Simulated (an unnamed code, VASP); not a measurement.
# CdTe in VASP and in the unnamed code

The input INCAR:

```
SYSTEM = CdTe
PREC = Accurate
ENCUT = 500
EDIFF = 1E-6
ISMEAR = 0
SIGMA = 0.05
LREAL = .False.
LASPH = .True.
NELM = 120
ALGO = Normal
ISIF = 2
LWAVE = .False.
LCHARG = .False.
GGA = PS
NBANDS = 16
GGA_COMPAT = .False.
```

File KPOINTS:

```
Automatic mesh
0
Gamma
  8 8 8
  0 0 0
```

File POSCAR:

```
CdTe
1.0
    0.0000000000      3.2527832058      3.2527832058
    3.2446715270      0.0081116788      3.2446715270
    3.2446715270      3.2446715270      0.0081116788
Cd Te
1 1
Direct
    0.0000000000      0.0000000000      0.0000000000
    0.7500000000      0.7500000000      0.7500000000
```

Input for the unnamed code:

```yaml
crystal:
  lattice:
    - [0.0, 3.2527832058, 3.2527832058]
    - [3.244671527, 0.0081116788, 3.244671527]
    - [3.244671527, 3.244671527, 0.0081116788]
  atoms:
    - { symbol: Cd, position: [0.0, 0.0, 0.0] }
    - { symbol: Te, position: [0.75, 0.75, 0.75] }
basis:
  ecutwfc: 420
kpoints:
  mp_grid: { grid: [8, 8, 8] }
hamiltonian:
  xc: pbesol
scf:
  occupations: { method: gaussian, width: 0.05 }
output:
  forces: true
  stress: true
  eigenvalues: true
  write_density: true
  write_potential: true
  elf: true
  volumetric_format: npy
```

Change from the starting cell: strain +0.0050 x Voigt [0, 0, 0, 1, 0, 0], atoms carried along.

Alike in both runs: task single point; functional PBEsol; k mesh 8 × 8 × 8; occupations gaussian, width 0.05 eV; no spin polarisation.

|  | VASP | unnamed code |
| --- | --- | --- |
| version | VASP 6.6.1 | unnamed code |
| potentials or method | VASP PAW PBE potentials, release 64 (Cd, Te), cutoff 500 eV | scalar-relativistic, plane waves, PAW |
| valence electrons in the cell | 18 | 36 |

The unnamed code gave:

| Item | Value |
| --- | --- |
| gap on the k mesh at the Fermi level (eV) | 0.64 |
| least direct gap on the mesh (eV) | 0.64 |
| pressure (GPa) | 0.0 |
| traceless stress, the component that is largest in VASP (GPa) | -0.19 |
| rms of the force components (eV/Å) | 0.017 |

Q: Which values does VASP return?

A: gap on the k mesh at the Fermi level (eV): 0.64; least direct gap on the mesh (eV): 0.64; pressure (GPa): 0.2; traceless stress, the component that is largest in VASP (GPa): -0.19; rms of the force components (eV/Å): 0.017.

VASP's potentials were made for PBE, not for PBEsol. Atom by atom the forces differ by 0.000 eV/Å (rms over components). With one functional, cell and mesh, what is left measures potentials, basis and numerics. VASP's potentials hold 18 valence electrons a cell and the unnamed code's 36, so a difference there can come from the potentials and not from the codes.

Spin-orbit coupling is off throughout.

Time and hardware:

- unnamed code: 5.4 s of wall time on 1 thread of an AMD EPYC 9R45 (Zen 5), started by `dft run input.yaml --threads 1 --pin off --max-ram 2560MiB --backend cpu --events-out ev --progress --plain --runs-dir out`.

Each run was timed once on a host shared with other jobs, which can slow it. A run may also have computed things that aren't shown. The unnamed code was a development build. These times show the scale of the cost.
